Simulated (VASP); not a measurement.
# As in VASP: a series of runs

Runs on As. Level: PBE. Tasks: electric field gradients.

All numbers are computed with VASP 6.6.1; they aren't measurements. Logs are shortened: lines on timing, memory, paths and dates and some standing lists are left out, and cuts for length are marked.

## 1. The cell of the first run

The structure is tetragonal, space group I4/mmm (No. 139). Conventional cell: a = 3.334 Å, b = 3.334 Å, c = 3.368 Å, α = 90.00°, β = 90.00°, γ = 90.00°. Within 3.8 Å of As (site symmetry 4/mmm) lie 14 As at 2.90 to 3.37 Å.

## 2. Electric field gradients, PBE (x and y stretched by -1 %, z held)

INCAR reads:

```
SYSTEM = As
PREC = Accurate ; ENCUT = 520
EDIFF = 1E-8 ; ISMEAR = -1
SIGMA = 0.05 ; LREAL = .FALSE.
LASPH = .TRUE. ; NELM = 60
ALGO = Normal ; ISIF = 2
LWAVE = .FALSE. ; LCHARG = .FALSE.
GGA = PE ; LEFG = .TRUE.
NBANDS = 8
```

KPOINTS reads:

```
Automatic mesh
0
G
  16 16 16
  0 0 0
```

POSCAR reads:

```
As
1.0
   -1.6671432180      1.6671432180      1.6839830485
    1.6671432180     -1.6671432180      1.6839830485
    1.6671432180      1.6671432180     -1.6839830485
As
1
Direct
    0.0000000000      0.0000000000      0.0000000000
```

Potentials or basis: VASP PAW PBE potentials, release 64 (As).

On the command line:

```bash
$ cat potpaw_PBE.64/As/POTCAR > POTCAR
$ mpirun -np 1 vasp_std > vasp.out
```

OUTCAR:

```text
SYSTEM = As
   PREC = Accurate
   ENCUT = 520
   EDIFF = 1E-8
   ISMEAR = -1
   LREAL = .FALSE.
   LASPH = .TRUE.
   NELM = 60
   ISIF = 2
   GGA = PE

 ion  position               nearest neighbor table
   1  0.000  0.000  0.000-

  LATTYP: Found a body centered tetragonal cell.
 ALAT       =     3.3342864360
 C/A-ratio  =     1.0101010101

  Lattice vectors:

 A1 = (  -1.6671432180,   1.6671432180,   1.6839830485)
 A2 = (   1.6671432180,  -1.6671432180,   1.6839830485)
 A3 = (   1.6671432180,   1.6671432180,  -1.6839830485)

Analysis of symmetry for initial positions (statically):
=====================================================================
 Subroutine PRICEL returns:
 Original cell was already a primitive cell.

 Routine SETGRP: Setting up the symmetry group for a
 body centered tetragonal supercell.

 Subroutine GETGRP returns: Found 16 space group operations
 (whereof 16 operations were pure point group operations)
 out of a pool of 16 trial point group operations.

The static configuration has the point symmetry D_4h.

Analysis of symmetry for dynamics (positions and initial velocities):
=====================================================================
 Subroutine PRICEL returns:
 Original cell was already a primitive cell.

 Routine SETGRP: Setting up the symmetry group for a
 body centered tetragonal supercell.

 Subroutine GETGRP returns: Found 16 space group operations
 (whereof 16 operations were pure point group operations)
 out of a pool of 16 trial point group operations.

The dynamic configuration has the point symmetry D_4h.

 Subroutine INISYM returns: Found 16 space group operations
 (whereof 16 operations are pure point group operations),
 and found     1 'primitive' translations

----------------------------------------------------------------------------------------

                                     Primitive cell

  volume of cell :      18.7216

  direct lattice vectors                    reciprocal lattice vectors
    -1.667143218  1.667143218  1.683983049     0.000000000  0.299914245  0.296915103
     1.667143218 -1.667143218  1.683983049     0.299914245  0.000000000  0.296915103
     1.667143218  1.667143218 -1.683983049     0.299914245  0.299914245  0.000000000

  length of vectors
     2.897331863  2.897331863  2.897331863     0.422027408  0.422027408  0.424142793

  position of ions in fractional coordinates (direct lattice)
     0.000000000  0.000000000  0.000000000

  ion indices of the primitive-cell ions
   primitive index   ion index
                 1           1

----------------------------------------------------------------------------------------

 KPOINTS: Automatic mesh

Automatic generation of k-mesh.
 Grid dimensions read from file:
 generate k-points for:   16   16   16

 Generating k-lattice:

  Cartesian coordinates                     Fractional coordinates (reciprocal lattice)
     0.000000000  0.018744640  0.018557194     0.062500000  0.000000000  0.000000000
     0.018744640  0.000000000  0.018557194     0.000000000  0.062500000  0.000000000
     0.018744640  0.018744640  0.000000000     0.000000000  0.000000000  0.062500000

  Length of vectors
     0.026376713  0.026376713  0.026508925

  Shift w.r.t. Gamma in fractional coordinates (k-lattice)
     0.000000000  0.000000000  0.000000000

 Subroutine IBZKPT returns following result:
 ===========================================

 Found    349 irreducible k-points:

 Following reciprocal coordinates:
            Coordinates               Weight
  0.000000  0.000000  0.000000      1.000000
  0.062500  0.000000 -0.000000      8.000000
  0.125000  0.000000 -0.000000      8.000000
  0.187500  0.000000 -0.000000      8.000000
  0.250000  0.000000 -0.000000      8.000000
  0.312500  0.000000  0.000000      8.000000
[... 16 lines left out ...]
 -0.125000  0.062500  0.000000     16.000000
 -0.062500  0.062500  0.000000      4.000000
 [... further k-points ...]
   k-points           NKPTS =    349   k-points in BZ     NKDIM =    349   number of bands    NBANDS=      8
   number of dos      NEDOS =    301   number of ions     NIONS =      1
   total plane-waves  NPLWV =  13824
   dimension x,y,z NGX =    24 NGY =   24 NGZ =   24
   dimension x,y,z NGXF=    48 NGYF=   48 NGZF=   48
   ions per type =               1
   NGX,Y,Z   is equivalent  to a cutoff of  13.77, 13.77, 13.77 a.u.
   NGXF,Y,Z  is equivalent  to a cutoff of  27.54, 27.54, 27.54 a.u.
 SYSTEM =  As
   PREC   = accura    normal or accurate (medium, high low for compatibility)
   ISTART =      0    job   : 0-new  1-cont  2-samecut
   ICHARG =      2    charge: 1-file 2-atom 10-const
   ISPIN  =      1    spin polarized calculation?
   LNONCOLLINEAR =      F non collinear calculations
   LSORBIT =      F    spin-orbit coupling
   LASPH  =      T    aspherical Exc in radial PAW
   ENCUT  =  520.0 eV  38.22 Ry    6.18 a.u.   5.39  5.39  5.39*2*pi/ulx,y,z
   NELM   =     60;   NELMIN=  2; NELMDL= -5     # of ELM steps
   EDIFF  = 0.1E-07   stopping-criterion for ELM
   LREAL  =      F    real-space projection
   EDIFFG = 0.1E-06   stopping-criterion for IOM
   NSW    =      0    number of steps for IOM
   IBRION =     -1    ionic relax: 0-MD 1-quasi-New 2-CG
   NFREE  =      0    steps in history (QN), initial steepest desc. (CG)
   ISIF   =      2    stress and relaxation
   ISYM   =      2    0-nonsym 1-usesym 2-fastsym
   POTIM  = 0.5000    time-step for ionic-motion
   TEBEG  =    0.0;   TEEND  =   0.0 temperature during run
   PSTRESS=    0.0 pullay stress
   NELECT =       5.0000    total number of electrons
   NUPDOWN=      -1.0000    fix difference up-down
   EMIN   =  10.00;   EMAX   =-10.00  energy-range for DOS
   EFERMI =   0.00;   METHOD = LEGACY
   ISMEAR =    -1;   SIGMA  =   0.05  broadening in eV -4-tet -1-fermi 0-gaus
   EFERMI_NEDOS =   21; number of points for ismear=-14 and -15
   IALGO  =     38    algorithm
   IMIX   =      4    mixing-type and parameters
     AMIX     =   0.40;   BMIX     =  1.00
     AMIX_MAG =   1.60;   BMIX_MAG =  1.00
  volume/ion in A,a.u.               =      18.72       126.34
  Fermi-wavevector in a.u.,A,eV,Ry     =   1.054266  1.992274 15.122568  1.111477
  Thomas-Fermi vector in A             =   2.189420
   LORBIT       =      0    0 simple, 1 ext, 2 COOP (PROOUT), +10 PAW based schemes
   GGA     = PE    functional components
   LHFCALC =     F    Hartree Fock is set to
   AEXX    =    0.0000 exact exchange contribution
   IVDW    =     0    specifies the selected vdW correction
   LEPSILON=     F    determine dielectric tensor
   LRPA    =     F    only Hartree local field effects (RPA)
 non-spin polarized calculation
  energy-cutoff  :      520.00
  volume of cell :       18.72
 maximum number of plane-waves:       531
 NGX is ok and might be reduce to    24
   NGX = 11   NGY = 11   NGZ = 11

 number of electron       5.0000000 magnetization

 Free energy of the ion-electron system (eV)
  ---------------------------------------------------
  ext. energy  EPLUGINS =         0.00000000
  ---------------------------------------------------
  free energy    TOTEN  =        -4.23230688 eV

  energy without entropy =       -4.22710909  energy(sigma->0) =       -4.22970799

 E-fermi :   6.5730     XC(G=0): -10.8472

 val. band max:        6.5658861447   @ k =  -0.1875  -0.4375   0.1250
 cond. band min:       6.5735984384   @ k =  -0.1875   0.5000   0.1250
 fundamental gap:      0.0077122937
 Fermi energy:         6.5730464430

 k-point     1 :       0.0000    0.0000    0.0000
  band No.  band energies     occupation
      1      -8.5535      2.00000
      2      12.6717      0.00000
      3      12.7128      0.00000
      4      12.7128      0.00000
      5      19.7062      0.00000
      6      19.7062      0.00000
      7      19.9221      0.00000
      8      21.5671      0.00000

 k-point     2 :       0.0625    0.0000   -0.0000
  band No.  band energies     occupation
      1      -8.4552      2.00000
      2      11.9924      0.00000
      3      12.4278      0.00000
      4      12.6344      0.00000
      5      19.3318      0.00000
      6      19.4266      0.00000
      7      20.2848      0.00000
      8      21.5202      0.00000
[... 221 lines left out ...]
 k-point    23 :      -0.1250    0.0625    0.0000
  band No.  band energies     occupation
      1      -8.2569      2.00000
      2      10.9017      0.00000
      3      11.9964      0.00000
      4      12.3443      0.00000
      5      18.6691      0.00000
      6      18.9504      0.00000
      7      20.6684      0.00000
      8      20.9704      0.00000

 k-point    24 :      -0.0625    0.0625    0.0000
  band No.  band energies     occupation
      1      -8.4542      2.00000
      2      12.0313      0.00000
      3      12.3777      0.00000
      4      12.6432      0.00000
      5      19.2148      0.00000
      6      19.5505      0.00000
      7      20.1813      0.00000
      8      21.7075      0.00000

 [... further k-points ...]

------------------------ aborting loop because EDIFF is reached ----------------------------------------

  FORCE on cell =-STRESS in cart. coord.  units (eV):
  Direction    XX          YY          ZZ          XY          YZ          ZX
  --------------------------------------------------------------------------------------
  -------------------------------------------------------------------------------------
  Total        0.2232778      0.2232778      0.1560580      0.0000000     -0.0000000      0.0000000
  in kB       19.1078799     19.1078799     13.3552854      0.0000000     -0.0000000      0.0000000
  external PRESSURE =      17.1903484 kB  Pullay stress =       0.0000000 kB

 VOLUME and BASIS-vectors are now :
 -----------------------------------------------------------------------------
  energy-cutoff  :      520.00
  volume of cell :       18.72
      direct lattice vectors                 reciprocal lattice vectors
    -1.667143218  1.667143218  1.683983049     0.000000000  0.299914245  0.296915103
     1.667143218 -1.667143218  1.683983049     0.299914245  0.000000000  0.296915103
     1.667143218  1.667143218 -1.683983049     0.299914245  0.299914245  0.000000000

 POSITION                                       TOTAL-FORCE (eV/Angst)
 -----------------------------------------------------------------------------------
      0.00000      0.00000      0.00000         0.000000      0.000000      0.000000
 -----------------------------------------------------------------------------------
    total drift:                                0.000000      0.000000      0.000000

  FREE ENERGIE OF THE ION-ELECTRON SYSTEM (eV)
  ---------------------------------------------------
  free  energy   TOTEN  =        -4.2323068773 eV

  energy  without entropy=       -4.2271090949  energy(sigma->0) =       -4.22970799

 Electric field gradients (V/A^2)
---------------------------------------------------------------------
 ion       V_xx      V_yy      V_zz      V_xy      V_xz      V_yz
---------------------------------------------------------------------
   1      -0.454    -0.454     0.909    -0.000    -0.000    -0.000
---------------------------------------------------------------------

 Electric field gradients after diagonalization (V/A^2)
 (convention: |V_zz| > |V_xx| > |V_yy|)
----------------------------------------------------------------------
 ion       V_xx      V_yy      V_zz     asymmetry (V_yy - V_xx)/ V_zz
----------------------------------------------------------------------
   1      -0.454    -0.454     0.909       0.000
----------------------------------------------------------------------

           NMR quadrupolar parameters

 Cq : quadrupolar parameter    Cq=e*Q*V_zz/h
 eta: asymmetry parameters     (V_yy - V_xx)/ V_zz
 Q  : nuclear electric quadrupole moment in mb (millibarn)
----------------------------------------------------------------------
 ion       Cq(MHz)       eta       Q (mb)
----------------------------------------------------------------------
   1       0.002       0.000       1.000
----------------------------------------------------------------------
```

It took 26 s on 1 thread of Intel Xeon Platinum 8259CL at 2.50GHz (Skylake/Cascade Lake), shared host; peak memory 0.17 GiB.

Results:

| Quantity | Value |
| --- | --- |
| Free energy | -4.2323 eV |
| Pressure | 1.7 GPa |

Stress tensor (GPa, compression positive):
```
1.91 0.00 0.00
0.00 1.91 0.00
0.00 0.00 1.34
```

Levels at points of the mesh, in eV from the Fermi level:
```tsv
k point	band 1	band 2	band 3	band 4	band 5	band 6	band 7
(0.00, 0.00, 0.00)	-15.13	6.10	6.14	6.14	13.13	13.13	13.35
(0.50, 0.00, 0.00)	-10.29	-6.53	2.11	4.57	7.93	8.64	18.17
(0.50, 0.50, 0.00)	-10.22	-6.50	1.99	4.40	7.77	8.45	18.47
(0.50, 0.50, 0.50)	-6.50	-2.32	-2.11	-2.11	3.68	3.78	24.21
```

Electric field gradients, principal values (V/Å²):
```csv
atom,least,middle,greatest (by size)
1 As,-0.454,-0.454,0.909
```

Caveat: the cell differs from its parent crystal (x and y stretched by -1 %, z held); without QUAD_EFG the Cq values of the log hold for a quadrupole moment of 1 mb, not for the nuclei.

(Part 1 of 3 ends here.)
